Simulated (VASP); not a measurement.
# ZrS4 (P2_1) in VASP: single point with PBE

Aim: the single point of ZrS4 with PBE.

All numbers are computed with VASP 6.6.1; they aren't measurements. Logs are shortened: lines on timing, memory, paths and dates and some standing lists are left out, and cuts for length are marked.

**1. The cell of the first run**

Symmetry: P2_1, No. 4, monoclinic system. The conventional cell has a = 5.117 Å, b = 9.331 Å, c = 5.145 Å, α = 90.00°, β = 95.57°, γ = 90.00°. Within 3.1 Å of Zr (site symmetry 1) lie 7 S at 2.37 to 2.75 Å. S (site symmetry 1) has 1 S at 2.11 Å and 2 Zr at 2.68 to 2.69 Å within 2.8 Å. S (site symmetry 1) has 3 S at 2.12 to 3.09 Å and 2 Zr at 2.64 to 2.75 Å within 3.1 Å. S (site symmetry 1) has 2 Zr at 2.37 to 2.60 Å and 2 S at 2.91 to 2.95 Å within 3.1 Å. S (site symmetry 1) has 2 S at 2.11 to 2.12 Å and 1 Zr at 2.58 Å within 2.8 Å.

**2. Single point, PBE**

Input file INCAR:

```
SYSTEM = ZrS4
  PREC = Accurate
  ENCUT = 520
  EDIFF = 1E-6
  ISMEAR = 0
  SIGMA = 0.1
  LREAL = .FALSE.
  LASPH = .TRUE.
  NELM = 60
  ALGO = Normal
  ISIF = 2
  LWAVE = .FALSE.
  LCHARG = .FALSE.
  GGA = PE
  NBANDS = 47
```

Input file KPOINTS:

```
Automatic mesh
0
G
  4 2 4
  0 0 0
```

Input file POSCAR:

```
ZrS4
1.0
    5.1173005423      0.0000000000      0.0153038052
    0.0000000000      9.3313377850      0.0000000000
   -0.5143553361      0.0000000000      5.1193344588
Zr S
2 8
Direct
    0.3722374342      0.3092664115      0.8785381781
    0.6277625658      0.8092664115      0.1214618219
    0.2627856924      0.2521557538      0.3682126301
    0.7372143076      0.7521557538      0.6317873699
    0.8506808981      0.2404674447      0.7685704766
    0.1493191019      0.7404674447      0.2314295234
    0.5041563628      0.0498246964      0.0218411221
    0.4958436372      0.5498246964      0.9781588779
    0.9898509561      0.8982735939      0.4675407371
    0.0101490439      0.3982735939      0.5324592629
```

Potentials or basis: VASP PAW PBE potentials, release 64 (Zr_sv, S).

On the command line:

```
> cat potpaw_PBE.64/Zr_sv/POTCAR potpaw_PBE.64/S/POTCAR > POTCAR
> mpirun -np 1 vasp_std > vasp.out
```

OUTCAR:

```text
SYSTEM = ZrS4
   PREC = Accurate
   ENCUT = 520
   EDIFF = 1E-6
   ISMEAR = 0
   LREAL = .FALSE.
   LASPH = .TRUE.
   NELM = 60
   ISIF = 2
   GGA = PE

 ion  position               nearest neighbor table
   1  0.372  0.309  0.879-   8 2.37  10 2.58   7 2.60   5 2.64   3 2.68   3 2.69   5 2.75
   2  0.628  0.809  0.121-   7 2.37   9 2.58   8 2.60   6 2.64   4 2.68   4 2.69   6 2.75
   3  0.263  0.252  0.368-  10 2.11   1 2.68   1 2.69
   4  0.737  0.752  0.632-   9 2.11   2 2.68   2 2.69
   5  0.851  0.240  0.769-  10 2.12   1 2.64   1 2.75
   6  0.149  0.740  0.231-   9 2.12   2 2.64   2 2.75
   7  0.504  0.050  0.022-   2 2.37   1 2.60
   8  0.496  0.550  0.978-   1 2.37   2 2.60
   9  0.990  0.898  0.468-   4 2.11   6 2.12   2 2.58
  10  0.010  0.398  0.532-   3 2.11   5 2.12   1 2.58

  LATTYP: Found a simple monoclinic cell.
 ALAT       =     5.1173234260
 B/A-ratio  =     1.8234801689
 C/A-ratio  =     1.0054297101
 COS(beta)  =    -0.0969937111

  Lattice vectors:

 A1 = (   5.1173005423,   0.0000000000,   0.0153038052)
 A2 = (   0.0000000000,   9.3313377850,   0.0000000000)
 A3 = (  -0.5143553361,   0.0000000000,   5.1193344588)

Analysis of symmetry for initial positions (statically):
=====================================================================
 Subroutine PRICEL returns:
 Original cell was already a primitive cell.

 Routine SETGRP: Setting up the symmetry group for a
 simple monoclinic supercell.

 Subroutine GETGRP returns: Found  2 space group operations
 (whereof  1 operations were pure point group operations)
 out of a pool of  4 trial point group operations.

The static configuration has the point symmetry C_1 .
 The point group associated with its full space group is C_2 .

Analysis of symmetry for dynamics (positions and initial velocities):
=====================================================================
 Subroutine PRICEL returns:
 Original cell was already a primitive cell.

 Routine SETGRP: Setting up the symmetry group for a
 simple monoclinic supercell.

 Subroutine GETGRP returns: Found  2 space group operations
 (whereof  1 operations were pure point group operations)
 out of a pool of  4 trial point group operations.

The dynamic configuration has the point symmetry C_1 .
 The point group associated with its full space group is C_2 .

 Subroutine INISYM returns: Found  2 space group operations
 (whereof  1 operations are pure point group operations),
[... 114 lines left out ...]
   ISYM   =      2    0-nonsym 1-usesym 2-fastsym
   POTIM  = 0.5000    time-step for ionic-motion
   TEBEG  =    0.0;   TEEND  =   0.0 temperature during run
   PSTRESS=    0.0 pullay stress
   NELECT =      72.0000    total number of electrons
   NUPDOWN=      -1.0000    fix difference up-down
   EMIN   =  10.00;   EMAX   =-10.00  energy-range for DOS
   EFERMI =   0.00;   METHOD = LEGACY
   ISMEAR =     0;   SIGMA  =   0.10  broadening in eV -4-tet -1-fermi 0-gaus
   EFERMI_NEDOS =   21; number of points for ismear=-14 and -15
   IALGO  =     38    algorithm
   IMIX   =      4    mixing-type and parameters
     AMIX     =   0.40;   BMIX     =  1.00
     AMIX_MAG =   1.60;   BMIX_MAG =  1.00
  volume/ion in A,a.u.               =      24.45       165.02
  Fermi-wavevector in a.u.,A,eV,Ry     =   1.089121  2.058140 16.139015  1.186184
  Thomas-Fermi vector in A             =   2.225317
   LORBIT       =      0    0 simple, 1 ext, 2 COOP (PROOUT), +10 PAW based schemes
   GGA     = PE    functional components
   LHFCALC =     F    Hartree Fock is set to
   AEXX    =    0.0000 exact exchange contribution
   IVDW    =     0    specifies the selected vdW correction
   LEPSILON=     F    determine dielectric tensor
   LRPA    =     F    only Hartree local field effects (RPA)
 non-spin polarized calculation
 Gauss-broadening in eV      SIGMA  =   0.10
  energy-cutoff  :      520.00
  volume of cell :      244.53
 maximum number of plane-waves:      6604
 NGX is ok and might be reduce to    40
   NGX = 19   NGY = 35   NGZ = 19

 number of electron      72.0000001 magnetization

 Free energy of the ion-electron system (eV)
  ---------------------------------------------------
  ext. energy  EPLUGINS =         0.00000000
  ---------------------------------------------------
  free energy    TOTEN  =       -57.14496155 eV

  energy without entropy =      -57.14496155  energy(sigma->0) =      -57.14496155

 E-fermi :   4.1177     XC(G=0):  -8.8917

 val. band max:        3.6561443513   @ k =   0.0000   0.5000   0.0000
 cond. band min:       4.5992171810   @ k =   0.2500   0.0000   0.0000
 fundamental gap:      0.9430728297
 Fermi energy:         4.1176502172

 k-point     1 :       0.0000    0.0000    0.0000
  band No.  band energies     occupation
      1     -45.6101      2.00000
      2     -45.6098      2.00000
      3     -23.7223      2.00000
      4     -23.7214      2.00000
      5     -23.6483      2.00000
      6     -23.6350      2.00000
[... 989 lines left out ...]
     46       7.0486      0.00000
     47       7.6252      0.00000

------------------------ aborting loop because EDIFF is reached ----------------------------------------

  FORCE on cell =-STRESS in cart. coord.  units (eV):
  Direction    XX          YY          ZZ          XY          YZ          ZX
  --------------------------------------------------------------------------------------
  -------------------------------------------------------------------------------------
  Total       -0.2580296     -0.4284519     -0.3055293      0.0000000      0.0000000      0.1331982
  in kB       -1.6906407     -2.8072678     -2.0018646      0.0000000      0.0000000      0.8727305
  external PRESSURE =      -2.1665910 kB  Pullay stress =       0.0000000 kB

 VOLUME and BASIS-vectors are now :
 -----------------------------------------------------------------------------
  energy-cutoff  :      520.00
  volume of cell :      244.53
      direct lattice vectors                 reciprocal lattice vectors
     5.117300542  0.000000000  0.015303805     0.195356831  0.000000000  0.019628104
     0.000000000  9.331337785  0.000000000     0.000000000  0.107165770  0.000000000
    -0.514355336  0.000000000  5.119334459    -0.000584002  0.000000000  0.195279215

 POSITION                                       TOTAL-FORCE (eV/Angst)
 -----------------------------------------------------------------------------------
      1.45297      2.88587      4.50323        -0.001308     -0.004778     -0.005022
      3.14998      7.55154      0.63141         0.001308     -0.004778      0.005022
      1.15536      2.35295      1.88903        -0.060776      0.063664      0.029307
      3.44758      7.01862      3.24561         0.060776      0.063664     -0.029307
      3.95787      2.24388      3.94759         0.069901      0.075294     -0.057973
      0.64507      6.90955      1.18705        -0.069901      0.075294      0.057973
      2.56869      0.46493      0.11953         0.002501     -0.003124     -0.009482
      2.03426      5.13060      5.01511        -0.002501     -0.003124      0.009482
      4.82488      8.38209      2.40865        -0.001980     -0.131056     -0.028547
     -0.22194      3.71643      2.72599         0.001980     -0.131056      0.028547
 -----------------------------------------------------------------------------------
    total drift:                               -0.000000     -0.000329      0.000001

  FREE ENERGIE OF THE ION-ELECTRON SYSTEM (eV)
  ---------------------------------------------------
  free  energy   TOTEN  =       -57.1449615481 eV

  energy  without entropy=      -57.1449615481  energy(sigma->0) =      -57.14496155
```

stdout:

```text
POSCAR found type information on POSCAR ZrS
 POSCAR found :  2 types and      10 ions
 scaLAPACK will be used
 LDA part: xc-table for (Slater+PW92), standard interpolation
 POSCAR, INCAR and KPOINTS ok, starting setup
 FFT: planning ... GRIDC
 FFT: planning ... GRID_SOFT
 FFT: planning ... GRID
 WAVECAR not read
 entering main loop
```

It took 2.2 min on 1 thread of Intel Xeon 6975P-C (Granite Rapids), shared host; peak memory 0.42 GiB.

Results:

- Free energy: -57.1450 eV
- Pressure: -0.2 GPa
- Largest force: 0.134 eV/Å
- Band gap on the k mesh: 0.94 eV (least direct gap 1.06 eV)

Forces in eV/Å, atoms in the order of the input:
```
Zr  -0.001 -0.005 -0.005
Zr   0.001 -0.005  0.005
S   -0.061  0.064  0.029
S    0.061  0.064 -0.029
S    0.070  0.075 -0.058
S   -0.070  0.075  0.058
S    0.003 -0.003 -0.009
S   -0.003 -0.003  0.009
S   -0.002 -0.131 -0.029
S    0.002 -0.131  0.029
```

Levels at points of the mesh, in eV from the valence-band top:
```
           k point  band 34  band 35  band 36  band 37  band 38  band 39
(0.00, 0.00, 0.00)    -0.88    -0.46    -0.01     1.22     1.60     1.96
(0.50, 0.00, 0.00)    -0.96    -0.63    -0.24     0.97     1.78     2.12
(0.00, 0.50, 0.00)    -1.13     0.00     0.00     1.70     1.70     2.08
(0.50, 0.50, 0.00)    -1.00    -0.50    -0.50     1.82     1.82     2.10
(0.00, 0.00, 0.50)    -0.97    -0.60    -0.09     1.02     1.74     2.13
(0.50, 0.00, 0.50)    -0.78    -0.77    -0.53     1.62     1.69     1.88
(0.00, 0.50, 0.50)    -0.96    -0.46    -0.46     1.89     1.89     2.06
(0.50, 0.50, 0.50)    -1.05    -0.50    -0.50     1.80     1.80     1.94
```
